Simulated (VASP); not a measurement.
# SiC5 (P-62m) in VASP: relaxation of cell and atoms with PBE

Aim: the relaxation of cell and atoms of SiC5 with PBE.

All numbers are computed with VASP 6.6.1; they aren't measurements. Logs are shortened: lines on timing, memory, paths and dates and some standing lists are left out, and cuts for length are marked.

## 1. The cell of the first run

Symmetry: P-62m, No. 189, hexagonal system. Conventional cell: a = 5.140 Å, b = 5.140 Å, c = 4.619 Å, α = 90.00°, β = 90.00°, γ = 120.00°. Within 4.1 Å of Si (site symmetry -62m) lie 18 C at 2.96 to 4.01 Å. Within 3.7 Å of C (site symmetry m2m) lie 10 C at 2.84 to 3.22 Å and 2 Si at 2.96 Å. C (site symmetry -6) has 9 C at 2.84 to 2.97 Å and 3 Si at 2.97 Å within 3.7 Å.

The cell was generated, and may not be a known phase.

## 2. Relaxation of cell and atoms, PBE

INCAR reads:

```
SYSTEM = SiC5
PREC     = Accurate       ! precision mode
ENCUT    = 1300           ! plane-wave cutoff, eV
EDIFF    = 1E-7           ! SCF threshold, eV
ISMEAR   = 0              ! smearing method
SIGMA    = 0.1            ! smearing width, eV
LREAL    = .FALSE.        ! projectors in reciprocal space
LASPH    = .TRUE.         ! aspherical terms in the spheres
NELM     = 120            ! most SCF steps
ALGO     = Normal         ! electronic algorithm
ISIF     = 3              ! what is computed and relaxed
LWAVE    = .FALSE.        ! write WAVECAR
LCHARG   = .FALSE.        ! write CHGCAR
GGA      = PE             ! functional
IBRION   = 2              ! ionic algorithm
NSW      = 90             ! ionic steps
EDIFFG   = -0.04          ! ionic threshold
GGA_COMPAT= .FALSE.      
NELMIN   = 4
```

KPOINTS reads:

```
Automatic mesh
0
G
  6 6 4
  0 0 0
```

POSCAR reads:

```
SiC5
1.0
    5.1401796900      0.0000000000      0.0000000000
   -2.5700898500      4.4515261900      0.0000000000
    0.0000000000      0.0000000000      4.6189359900
Si C
1 5
Direct
    0.0000000000      0.0000000000      0.5000000000
    0.0000000000      0.6383360000      0.0000000000
    0.6383360000      0.0000000000      0.0000000000
    0.3616640000      0.3616640000      0.0000000000
    0.6666666700      0.3333333300      0.5000000000
    0.3333333300      0.6666666700      0.5000000000
```

Potentials or basis: VASP PAW PBE potentials, release 64 (Si, C_h).

On the command line:

```console
> cat potpaw_PBE.64/Si/POTCAR potpaw_PBE.64/C_h/POTCAR > POTCAR
> mpirun -np 1 vasp_std > vasp.out
```

OUTCAR:

```text
SYSTEM = SiC5
   PREC = Accurate
   ENCUT = 1300
   EDIFF = 1E-7
   ISMEAR = 0
   LREAL = .FALSE.
   LASPH = .TRUE.
   NELM = 120
   ISIF = 3
   GGA = PE
   IBRION = 2
   NSW = 90
   EDIFFG = -0.04
   NELMIN = 4

 ion  position               nearest neighbor table
   1  0.000  0.000  0.500-
   2  0.000  0.638  0.000-
   3  0.638  0.000  0.000-
   4  0.362  0.362  0.000-
   5  0.667  0.333  0.500-
   6  0.333  0.667  0.500-

  LATTYP: Found a hexagonal cell.
 ALAT       =     5.1401796900
 C/A-ratio  =     0.8985942649

  Lattice vectors:

 A1 = (   5.1401796900,   0.0000000000,   0.0000000000)
 A2 = (  -2.5700898500,   4.4515261900,   0.0000000000)
 A3 = (   0.0000000000,   0.0000000000,   4.6189359900)

Analysis of symmetry for initial positions (statically):
=====================================================================
 Subroutine PRICEL returns:
 Original cell was already a primitive cell.

 Routine SETGRP: Setting up the symmetry group for a
 hexagonal supercell.

 Subroutine GETGRP returns: Found 12 space group operations
 (whereof 12 operations were pure point group operations)
 out of a pool of 24 trial point group operations.

The static configuration has the point symmetry D_3h.

Analysis of symmetry for dynamics (positions and initial velocities):
=====================================================================
 Subroutine PRICEL returns:
 Original cell was already a primitive cell.

 Routine SETGRP: Setting up the symmetry group for a
 hexagonal supercell.

 Subroutine GETGRP returns: Found 12 space group operations
 (whereof 12 operations were pure point group operations)
 out of a pool of 24 trial point group operations.

The dynamic configuration has the point symmetry D_3h.

 Subroutine INISYM returns: Found 12 space group operations
 (whereof 12 operations are pure point group operations),
 and found     1 'primitive' translations

----------------------------------------------------------------------------------------

                                     Primitive cell

  volume of cell :     105.6889

  direct lattice vectors                    reciprocal lattice vectors
     5.140179690  0.000000000  0.000000000     0.194545728  0.112321029  0.000000000
    -2.570089850  4.451526190  0.000000000     0.000000000  0.224642057  0.000000000
     0.000000000  0.000000000  4.618935990     0.000000000  0.000000000  0.216500078

  length of vectors
     5.140179690  5.140179691  4.618935990     0.224642057  0.224642057  0.216500078

[... 68 lines left out ...]
   total plane-waves  NPLWV = 194400
   dimension x,y,z NGX =    60 NGY =   60 NGZ =   54
   dimension x,y,z NGXF=   120 NGYF=  120 NGZF=  108
   ions per type =               1   5
   NGX,Y,Z   is equivalent  to a cutoff of  19.41, 19.41, 19.44 a.u.
   NGXF,Y,Z  is equivalent  to a cutoff of  38.81, 38.81, 38.87 a.u.
 SYSTEM =  SiC5
   PREC   = accura    normal or accurate (medium, high low for compatibility)
   ISTART =      0    job   : 0-new  1-cont  2-samecut
   ICHARG =      2    charge: 1-file 2-atom 10-const
   ISPIN  =      1    spin polarized calculation?
   LNONCOLLINEAR =      F non collinear calculations
   LSORBIT =      F    spin-orbit coupling
   LASPH  =      T    aspherical Exc in radial PAW
   ENCUT  = 1300.0 eV  95.55 Ry    9.77 a.u.  15.11 15.11 13.58*2*pi/ulx,y,z
   NELM   =    120;   NELMIN=  4; NELMDL= -5     # of ELM steps
   EDIFF  = 0.1E-06   stopping-criterion for ELM
   LREAL  =      F    real-space projection
   EDIFFG = -.4E-01   stopping-criterion for IOM
   NSW    =     90    number of steps for IOM
   IBRION =      2    ionic relax: 0-MD 1-quasi-New 2-CG
   NFREE  =      1    steps in history (QN), initial steepest desc. (CG)
   ISIF   =      3    stress and relaxation
   ISYM   =      2    0-nonsym 1-usesym 2-fastsym
   POTIM  = 0.5000    time-step for ionic-motion
   TEBEG  =    0.0;   TEEND  =   0.0 temperature during run
   PSTRESS=    0.0 pullay stress
   NELECT =      24.0000    total number of electrons
   NUPDOWN=      -1.0000    fix difference up-down
   EMIN   =  10.00;   EMAX   =-10.00  energy-range for DOS
   EFERMI =   0.00;   METHOD = LEGACY
   ISMEAR =     0;   SIGMA  =   0.10  broadening in eV -4-tet -1-fermi 0-gaus
   EFERMI_NEDOS =   21; number of points for ismear=-14 and -15
   IALGO  =     38    algorithm
   IMIX   =      4    mixing-type and parameters
     AMIX     =   0.40;   BMIX     =  1.00
     AMIX_MAG =   1.60;   BMIX_MAG =  1.00
  volume/ion in A,a.u.               =      17.61       118.87
  Fermi-wavevector in a.u.,A,eV,Ry     =   0.998778  1.887416 13.572586  0.997557
  Thomas-Fermi vector in A             =   2.131024
   LORBIT       =      0    0 simple, 1 ext, 2 COOP (PROOUT), +10 PAW based schemes
   GGA     = PE    functional components
   LHFCALC =     F    Hartree Fock is set to
   AEXX    =    0.0000 exact exchange contribution
   IVDW    =     0    specifies the selected vdW correction
   LEPSILON=     F    determine dielectric tensor
   LRPA    =     F    only Hartree local field effects (RPA)
 conjugate gradient relaxation of ions
 non-spin polarized calculation
 Gauss-broadening in eV      SIGMA  =   0.10
  energy-cutoff  :     1300.00
  volume of cell :      105.69
 maximum number of plane-waves:     11313
   NGX = 31   NGY = 31   NGZ = 27

--------------------------------------- Ionic step        1  -------------------------------------------

 number of electron      24.0000000 magnetization

 Free energy of the ion-electron system (eV)
  ---------------------------------------------------
  ext. energy  EPLUGINS =         0.00000000
  ---------------------------------------------------
  free energy    TOTEN  =       -21.14350447 eV

  energy without entropy =      -21.12205012  energy(sigma->0) =      -21.13277730

 E-fermi :   1.3870     XC(G=0):  -9.1447

 val. band max:        1.3625270280   @ k =   0.3333   0.3333   0.2500
 cond. band min:       1.4058649108   @ k =   0.3333   0.3333   0.2500
 fundamental gap:      0.0433378828
 Fermi energy:         1.3870279148
[... 510 lines left out ...]
  FREE ENERGIE OF THE ION-ELECTRON SYSTEM (eV)
  ---------------------------------------------------
  free  energy   TOTEN  =        72.7156994098 eV

  energy  without entropy=       72.7201079361  energy(sigma->0) =       72.71790367

[... ionic steps 4 to 7 ...]

--------------------------------------- Ionic step        8  -------------------------------------------

 number of electron      24.0000000 magnetization

------------------------ aborting loop because EDIFF is reached ----------------------------------------
[... 481 lines left out ...]
--------------------------------------- Ionic step       10  -------------------------------------------

 number of electron      24.0000000 magnetization

 Free energy of the ion-electron system (eV)
  ---------------------------------------------------
  ext. energy  EPLUGINS =         0.00000000
  ---------------------------------------------------
  free energy    TOTEN  =       -30.11718022 eV

  energy without entropy =      -30.10773748  energy(sigma->0) =      -30.11245885

 E-fermi :   9.9925     XC(G=0): -12.7808

 val. band max:        9.9848583037   @ k =   0.5000  -0.0000   0.0000
 cond. band min:      10.0147389378   @ k =   0.3333  -0.0000   0.0000
 fundamental gap:      0.0298806341
 Fermi energy:         9.9925009504
[... 430 lines left out ...]
  FREE ENERGIE OF THE ION-ELECTRON SYSTEM (eV)
  ---------------------------------------------------
  free  energy   TOTEN  =       -30.1171802151 eV

  energy  without entropy=      -30.1077374850  energy(sigma->0) =      -30.11245885

 reached required accuracy - stopping structural energy minimisation
```

OSZICAR:

```text
N       E                     dE             d eps       ncg     rms          rms(c)
DAV:   1     0.118642384520E+03    0.11864E+03   -0.17184E+04   672   0.260E+03
DAV:   2    -0.852717444422E+01   -0.12717E+03   -0.12609E+03   872   0.263E+02
DAV:   3    -0.208258782622E+02   -0.12299E+02   -0.12161E+02   984   0.750E+01
[... 123 lines left out ...]
DAV:   4    -0.301171829932E+02    0.10967E-03   -0.26935E-04  1008   0.122E-01    0.141E-02
DAV:   5    -0.301171801998E+02    0.27934E-05   -0.36568E-05   880   0.407E-02    0.643E-03
DAV:   6    -0.301171803415E+02   -0.14169E-06   -0.20754E-06   984   0.114E-02    0.320E-03
DAV:   7    -0.301171802348E+02    0.10669E-06   -0.21018E-07   592   0.381E-03    0.679E-04
DAV:   8    -0.301171802151E+02    0.19743E-07   -0.30456E-08   520   0.155E-03
  10 F= -.30117180E+02 E0= -.30112459E+02  d E =-.700999E-02
```

Wall time 9.7 min (1 thread of Intel Xeon 6975P-C (Granite Rapids), shared host); peak memory 0.56 GiB.

Results:

```yaml
Free_energy: -30.1172 eV
Relaxed_volume: 7.71 Å³/atom
Relaxed_cell: a = 3.963 Å, b = 3.963 Å, c = 3.401 Å, α = 90.00°, β = 90.00°, γ = 120.00°
Space_group_after_relaxing_to_0.1_Å: P-62m (No. 189)
Pressure_after_relaxing: -0.5 GPa
Largest_force_after_relaxing: 0.032 eV/Å
Band_gap_on_the_k_mesh: zero (bands 12 and 13 overlap by 4.97 eV)
```

Forces on the atoms (eV/Å):
```
Si   0.000  0.000  0.000
C    0.016 -0.028  0.000
C   -0.032  0.000  0.000
C    0.016  0.028  0.000
C    0.000  0.000  0.000
C    0.000  0.000  0.000
```

Final structure:
```yaml
crystal:
  lattice:
    - [3.96310, 0.00000, 0.00000]
    - [-1.98155, 3.43214, 0.00000]
    - [0.00000, 0.00000, 3.40073]
  atoms:
    - { symbol: Si, position: [0.00000, 0.00000, 0.50000] }
    - { symbol: C, position: [0.00000, 0.63322, 0.00000] }
    - { symbol: C, position: [0.63322, 0.00000, 0.00000] }
    - { symbol: C, position: [0.36678, 0.36678, 0.00000] }
    - { symbol: C, position: [0.66667, 0.33333, 0.50000] }
    - { symbol: C, position: [0.33333, 0.66667, 0.50000] }
```

Levels at points of the mesh, in eV from the Fermi level:
```csv
k point,band 8,band 9,band 10,band 11,band 12,band 13,band 14,band 15,band 16
"(0.00, 0.00, 0.00)",-6.52,-5.80,-0.19,-0.08,-0.08,0.21,0.41,0.41,1.56
"(0.50, 0.00, 0.00)",-4.82,-1.95,-1.60,-1.60,-1.23,-0.34,-0.01,0.95,2.12
"(0.00, 0.00, 0.50)",-6.29,-4.48,-3.96,-3.96,-3.48,-3.48,-2.19,3.58,3.78
"(0.50, 0.00, 0.50)",-6.63,-0.55,0.37,0.54,1.43,1.59,1.96,2.30,3.16
```

Caveat: the volume moved by over 15 % at a fixed basis, so the end points are rough.

The gap in the log of VASP goes by the Fermi energy; the results here count the filled bands.